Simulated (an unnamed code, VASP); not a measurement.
## Sb: VASP beside the unnamed code

The input INCAR:

```
SYSTEM = Sb
PREC = Accurate
ENCUT = 520
EDIFF = 1E-6
ISMEAR = 1
SIGMA = 0.1
LREAL = .False.
LASPH = .True.
NELM = 80
ALGO = Normal
ISIF = 2
LWAVE = .False.
LCHARG = .True.
LELF = .True.
LVHAR = .True.
NBANDS = 12
```

File KPOINTS:

```
regular mesh
0
Gamma
  9 9 9
  0 0 0
```

Contents of POSCAR:

```
Sb
1.0
    2.1456002536      1.2387628840      3.6587425366
   -2.1456002536      1.2387628840      3.6587425366
    0.0000000000     -2.4775257680      3.6587425366
Sb
2
Direct
    0.2359371474      0.2359371474      0.2359371474
    0.7640628526      0.7640628526      0.7640628526
```

Input for the unnamed code:

```yaml
crystal:
  lattice:
    - [2.1456002536, 1.238762884, 3.6587425366]
    - [-2.1456002536, 1.238762884, 3.6587425366]
    - [0.0, -2.477525768, 3.6587425366]
  atoms:
    - { symbol: Sb, position: [0.2359371474, 0.2359371474, 0.2359371474] }
    - { symbol: Sb, position: [0.7640628526, 0.7640628526, 0.7640628526] }
hamiltonian:
  xc: lda
  pseudopotentials:
    kind: paw
    paw:
      Sb: "pseudopotentials/Sb.paw"
basis:
  ecutwfc: 420
  fft_grid_basis: typed
kpoints:
  mp_grid: { grid: [9, 9, 9], shift: [0, 0, 0] }
magnetization:
  spin_polarized: false
scf:
  occupations: { method: cold, width: 0.1 }
  lower_state_search: "off"
output:
  stress: true
  write_density: true
  write_potential: true
  elf: true
  volumetric_format: npy
```

Alike in both runs: task single point; functional LDA; k mesh 9 × 9 × 9; no spin polarisation.

|  | VASP | unnamed code |
| --- | --- | --- |
| version | VASP 6.6.1 | unnamed code |
| potentials or method | VASP PAW LDA potentials, release 64 (Sb), cutoff 520 eV | plane waves (420 eV) with PAW, scalar-relativistic |
| occupations | methfessel-paxton of order 1, width 0.1 eV | cold, width 0.1 eV |
| valence electrons in the cell | 10 | 30 |

|  | VASP | unnamed code | unnamed code less VASP |
| --- | --- | --- | --- |
| pressure (GPa) | 0.4 | 0.1 | -0.30 |
| traceless stress, the component that is largest in VASP (GPa) | -0.09 | -0.02 | +0.065 |

LDA's correlation is that of Perdew and Zunger in VASP and of Perdew and Wang (1992) in the unnamed code. VASP's potentials hold 10 valence electrons a cell and the unnamed code's 30, so a difference there can come from the potentials and not from the codes.

Spin-orbit coupling is off throughout.

Run times:

|  | VASP | unnamed code |
| --- | --- | --- |
| wall time | not given | 5.5 s |
| run on | 1 core | 2 threads |
| processor | AMD EPYC 7R43 (Zen 3) | Intel Xeon Platinum 8259CL (Skylake/Cascade Lake) |
| launch command | `mpirun -np 1 vasp_std > vasp.out` | `dft run input.yaml --threads 2 --pin off --max-ram 5120MiB --backend cpu --events-out ev --progress --plain --runs-dir out` |

Each run was timed once on a shared host, so it is rough. A run may also have computed things that aren't shown. The unnamed code was a development build.
